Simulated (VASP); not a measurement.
# Zn2CdTe2Se (an interface model) in VASP: notebook, part 2 of 2

VASP 6.6.1. The steps go on from the part before.

## 3. Single point, PBEsol

The input, INCAR:

```
ALGO = Normal
EDIFF = 1E-6
ENCUT = 400
GGA = PS
GGA_COMPAT = False
ISIF = 2
ISMEAR = -1
LASPH = True
LCHARG = False
LREAL = False
LWAVE = False
NBANDS = 66
NELM = 120
PREC = Accurate
SIGMA = 0.05
```

The input, KPOINTS:

```
k-points
0
Gamma
  6 4 2
```

The input, POSCAR:

```
Zn2CdTe2Se
1.0
    3.0400000000     -3.0400000000      0.0000000000
    0.0000000000      0.0000000000      6.0800000000
   -9.0953770000     -9.0953770000      0.0000000000
Zn Cd Te Se
4 2 4 2
Direct
    0.0000000000      0.0000000000      0.6671180000
    0.0000000000      0.0000000000      0.3342360000
    0.5000000000      0.5000000000      0.5006770000
    0.5000000000      0.5000000000      0.8335590000
    0.0000000000      0.0000000000      0.0000000000
    0.5000000000      0.5000000000      0.1671180000
    0.0000000000      0.2500000000      0.5006770000
    0.0000000000      0.2500000000      0.8335590000
    0.5000000000      0.7500000000      0.3342360000
    0.5000000000      0.7500000000      0.6671180000
    0.0000000000      0.2500000000      0.1671180000
    0.5000000000      0.7500000000      0.0000000000
```

Potentials or basis: VASP PAW PBE potentials, release 64 (Zn, Cd, Te, Se).

Command:

```sh
> cat potpaw_PBE.64/Zn/POTCAR potpaw_PBE.64/Cd/POTCAR potpaw_PBE.64/Te/POTCAR potpaw_PBE.64/Se/POTCAR > POTCAR
> mpirun -np 1 vasp_std > vasp.out
```

OUTCAR:

```text
EDIFF = 1E-6
   ENCUT = 400
   GGA = PS
   ISIF = 2
   ISMEAR = -1
   LASPH = True
   LREAL = False
   NELM = 120
   PREC = Accurate

 ion  position               nearest neighbor table
   1  0.000  0.000  0.667-   7 2.63   8 2.63  10 2.63  10 2.63
   2  0.000  0.000  0.334-   7 2.63   9 2.63   9 2.63  11 2.63
   3  0.500  0.500  0.501-  10 2.63   9 2.63   7 2.63   7 2.63
   4  0.500  0.500  0.834-  10 2.63  12 2.63   8 2.63   8 2.63
   5  0.000  0.000  0.000-   8 2.63  12 2.63  12 2.63  11 2.63
   6  0.500  0.500  0.167-  11 2.63  11 2.63   9 2.63  12 2.63
   7  0.000  0.250  0.501-   1 2.63   2 2.63   3 2.63   3 2.63
   8  0.000  0.250  0.834-   1 2.63   5 2.63   4 2.63   4 2.63
   9  0.500  0.750  0.334-   3 2.63   2 2.63   2 2.63   6 2.63
  10  0.500  0.750  0.667-   3 2.63   4 2.63   1 2.63   1 2.63
  11  0.000  0.250  0.167-   6 2.63   6 2.63   2 2.63   5 2.63
  12  0.500  0.750  0.000-   4 2.63   5 2.63   5 2.63   6 2.63

  LATTYP: Found a simple orthorhombic cell.
 ALAT       =     4.2992092296
 B/A-ratio  =     1.4142135624
[... 212 lines left out ...]
      4      -8.8899      2.00000
      5      -8.5014      2.00000
      6      -8.2552      2.00000
[... 1645 lines left out ...]
     65       7.6170      0.00000
     66       7.6194      0.00000

------------------------ aborting loop because EDIFF is reached ----------------------------------------

  FORCE on cell =-STRESS in cart. coord.  units (eV):
  Direction    XX          YY          ZZ          XY          YZ          ZX
  --------------------------------------------------------------------------------------
  -------------------------------------------------------------------------------------
  Total        0.4473973      0.4473973      0.2519122      0.8984682      0.0376180      0.0376180
  in kB        2.1319453      2.1319453      1.2004163      4.2813963      0.1792582      0.1792579
  external PRESSURE =       1.8214356 kB  Pullay stress =       0.0000000 kB

 VOLUME and BASIS-vectors are now :
 -----------------------------------------------------------------------------
  energy-cutoff  :      400.00
  volume of cell :      336.22
      direct lattice vectors                 reciprocal lattice vectors
     3.040000000 -3.040000000  0.000000000     0.164473684 -0.164473684  0.000000000
     0.000000000  0.000000000  6.080000000     0.000000000  0.000000000  0.164473684
    -9.095377000 -9.095377000  0.000000000    -0.054972982 -0.054972982  0.000000000

 POSITION                                       TOTAL-FORCE (eV/Angst)
 -----------------------------------------------------------------------------------
     -6.06769     -6.06769      0.00000         0.010328      0.010328     -0.031737
     -3.04000     -3.04000      0.00000         0.348558      0.348558      0.342077
     -3.03385     -6.07385      3.04000        -0.010139     -0.010139     -0.031030
     -6.06153     -9.10153      3.04000        -0.342858     -0.342858      0.340397
      0.00000      0.00000      0.00000        -0.584581     -0.584581     -0.587790
     -0.00000     -3.04000      3.04000         0.554428      0.554428     -0.559622
     -4.55385     -4.55385      1.52000         0.047226      0.047226      0.065809
     -7.58153     -7.58153      1.52000         0.608648      0.608648      0.776699
     -1.52000     -4.56000      4.56000        -0.572275     -0.572275      0.745464
     -4.54769     -7.58769      4.56000        -0.044814     -0.044814      0.064152
     -1.52000     -1.52000      1.52000        -0.438551     -0.438551     -0.563749
      1.52000     -1.52000      4.56000         0.424030      0.424030     -0.560670
 -----------------------------------------------------------------------------------
    total drift:                                0.000402      0.000402      0.000301

  FREE ENERGIE OF THE ION-ELECTRON SYSTEM (eV)
  ---------------------------------------------------
  free  energy   TOTEN  =       -35.7255536093 eV

  energy  without entropy=      -35.7255469632  energy(sigma->0) =      -35.72555029
```

OSZICAR:

```text
N       E                     dE             d eps       ncg     rms          rms(c)
DAV:   1     0.750505795538E+03    0.75051E+03   -0.40679E+04  3168   0.137E+03
DAV:   2     0.518345328280E+02   -0.69867E+03   -0.66960E+03  3216   0.354E+02
DAV:   3    -0.337504363587E+02   -0.85585E+02   -0.84087E+02  3534   0.126E+02
DAV:   4    -0.373043280550E+02   -0.35539E+01   -0.35373E+01  3686   0.246E+01
DAV:   5    -0.373687116279E+02   -0.64384E-01   -0.64351E-01  3768   0.319E+00    0.130E+01
DAV:   6    -0.357591526136E+02    0.16096E+01   -0.46380E+00  3942   0.280E+01    0.989E+00
DAV:   7    -0.357528117157E+02    0.63409E-02   -0.26907E+00  3612   0.706E+00    0.417E+00
DAV:   8    -0.357284625522E+02    0.24349E-01   -0.15244E-01  3494   0.332E+00    0.745E-01
DAV:   9    -0.357254176300E+02    0.30449E-02   -0.31529E-02  3608   0.134E+00    0.343E-01
DAV:  10    -0.357253671993E+02    0.50431E-04   -0.31825E-03  3682   0.450E-01    0.176E-01
DAV:  11    -0.357255260966E+02   -0.15890E-03   -0.10322E-03  3980   0.298E-01    0.564E-02
DAV:  12    -0.357255378819E+02   -0.11785E-04   -0.13512E-04  4030   0.177E-01    0.343E-02
DAV:  13    -0.357255446719E+02   -0.67900E-05   -0.46828E-05  4038   0.397E-02    0.191E-02
DAV:  14    -0.357255537026E+02   -0.90307E-05   -0.22953E-05  3314   0.580E-02    0.996E-03
DAV:  15    -0.357255536093E+02    0.93338E-07   -0.21138E-06  2720   0.298E-02
   1 F= -.35725554E+02 E0= -.35725550E+02  d E =-.664604E-05
```

Wall time 3.9 min (1 thread of Intel Xeon Platinum 8559C (Emerald Rapids), shared host); peak memory 0.5 GiB.

Results:

- Free energy: -35.7256 eV
- Pressure: 0.2 GPa
- Largest force: 1.159 eV/Å
- Band gap on the k mesh: 0.94 eV

Forces in eV/Å, atoms in the order of the input:
```
Zn   0.010  0.010 -0.032
Zn   0.349  0.349  0.342
Zn  -0.010 -0.010 -0.031
Zn  -0.343 -0.343  0.340
Cd  -0.585 -0.585 -0.588
Cd   0.554  0.554 -0.560
Te   0.047  0.047  0.066
Te   0.609  0.609  0.777
Te  -0.572 -0.572  0.745
Te  -0.045 -0.045  0.064
Se  -0.439 -0.439 -0.564
Se   0.424  0.424 -0.561
```

Levels at points of the mesh, in eV from the valence-band top:
| k point | band 50 | band 51 | band 52 | band 53 | band 54 | band 55 | band 56 | band 57 | band 58 | band 59 |
| --- | --- | --- | --- | --- | --- | --- | --- | --- | --- | --- |
| (0.00, 0.00, 0.00) | -0.47 | -0.37 | -0.03 | -0.02 | 0.00 | 0.94 | 2.42 | 2.48 | 2.92 | 2.96 |
| (0.50, 0.00, 0.00) | -2.09 | -2.06 | -2.06 | -0.91 | -0.91 | 2.69 | 2.69 | 2.73 | 2.74 | 3.12 |
| (0.00, 0.50, 0.00) | -1.03 | -1.03 | -1.02 | -0.95 | -0.95 | 2.18 | 2.18 | 2.37 | 2.37 | 3.12 |
| (0.50, 0.50, 0.00) | -1.82 | -0.89 | -0.89 | -0.87 | -0.87 | 1.86 | 1.86 | 3.85 | 3.85 | 4.13 |
| (0.00, 0.00, 0.50) | -0.93 | -0.50 | -0.40 | -0.17 | -0.04 | 2.00 | 2.10 | 2.46 | 2.81 | 3.31 |
| (0.50, 0.00, 0.50) | -2.12 | -1.56 | -1.56 | -1.47 | -1.47 | 2.43 | 2.43 | 2.54 | 2.55 | 3.64 |
| (0.00, 0.50, 0.50) | -1.16 | -0.88 | -0.88 | -0.88 | -0.88 | 1.85 | 1.85 | 2.90 | 2.90 | 3.11 |
| (0.50, 0.50, 0.50) | -1.77 | -1.19 | -1.19 | -1.10 | -1.10 | 2.64 | 2.64 | 3.04 | 3.05 | 4.58 |

Caveat: the PAW data sets were made with another functional, which shifts forces and pressure a little; spin-orbit coupling is left out, which moves the levels of the heavy elements.
